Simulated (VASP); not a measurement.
Be3Te2S, 6 atoms in the cell. It takes space group P6/mmm (No. 191, hexagonal). Conventional cell: a = 4.377 Å, b = 4.377 Å, c = 7.229 Å, α = 90.00°, β = 90.00°, γ = 120.00°. Within 2.0 Å of Be (site symmetry 6mm) lie 1 Be at 1.53 Å. Be (site symmetry 6/mmm) has 2 Be at 1.53 Å within 2.0 Å. Te (site symmetry -6m2) has 9 Be at 2.53 to 2.96 Å and 3 Te at 2.53 Å within 3.3 Å. Within 2.8 Å of S (site symmetry 6/mmm) lie 2 Be at 2.08 Å. The cell was generated, and may not be a known phase.

- Program: VASP 6.6.1
- Task: relaxation of cell and atoms
- Functional: PBE
- Potentials or basis: VASP PAW PBE potentials, release 64 (Be, Te, S)
- Cutoff: 600 eV
- k mesh: 3 × 3 × 2
- Occupations: gaussian, width 0.15 eV
- Spin: no spin polarisation
- Dipole correction: no
- Further INCAR settings: ALGO = Normal; EDIFF = 1e-07; IBRION = 2; EDIFFG = -0.08; NSW = 36; ISIF = 3

Potentials or basis: VASP PAW PBE potentials, release 64 (Be, Te, S).

Run with:

```console
$ cat potpaw_PBE.64/Be/POTCAR potpaw_PBE.64/Te/POTCAR potpaw_PBE.64/S/POTCAR > POTCAR
$ mpirun -np 1 vasp_std > vasp.out
```

Hardware: 1 thread of AMD EPYC (Zen 3) (shared host).

Question: How long does it take, and how much memory?

Answer: It took 2.4 min on 1 thread of AMD EPYC (Zen 3) (shared host), peak memory 0.25 GiB. Counts: scf iterations 80, k points 6, ion steps 7.
